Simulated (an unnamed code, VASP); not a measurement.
BN: VASP beside the unnamed code

```xyz
4
Lattice="2.4982 0.0000 0.0000 -1.2491 2.1635 0.0000 0.0000 0.0000 6.6357" Properties=species:S:1:pos:R:3 pbc="T T T"
B     0.0000    1.4424    1.6589
B     1.2491    0.7212    4.9768
N     0.0000    1.4424    4.9768
N     1.2491    0.7212    1.6589
```

Alike in both runs: task relaxation of the atoms; functional r2SCAN; k mesh 12 × 12 × 4; no spin polarisation.

```csv
,VASP,unnamed code
version,VASP 6.6.1,unnamed code
potentials or method,"VASP PAW PBE potentials, release 64 (B, N)","scalar-relativistic, plane waves, PAW"
plane-wave cutoff (eV),520,500
occupations,"gaussian, width 0.01 eV",fixed
valence electrons in the cell,16,16
```

```csv
,VASP,unnamed code,unnamed code less VASP
"gap on the k mesh at the Fermi level, each at its own relaxed structure (eV)",4.89,4.85,-0.040
```

VASP's potentials were made for PBE, not for r2SCAN. The unnamed code's warnings: stress scf threshold loose.

Noted on VASP's run: the relaxation stopped at its first step, so nothing moved.

Run times:

- unnamed code: 2.3 s of wall time on 2 threads of an Intel Xeon at 2.3 GHz, started by `dft run input.yaml --threads 2 --pin off --max-ram 6144MiB --backend cpu --events-out ev --progress --plain --runs-dir out`.

Each run was timed once on a host shared with other jobs, which can slow it. The unnamed code's time covers its whole relaxation. The unnamed code was a development build. These times show the scale of the cost.
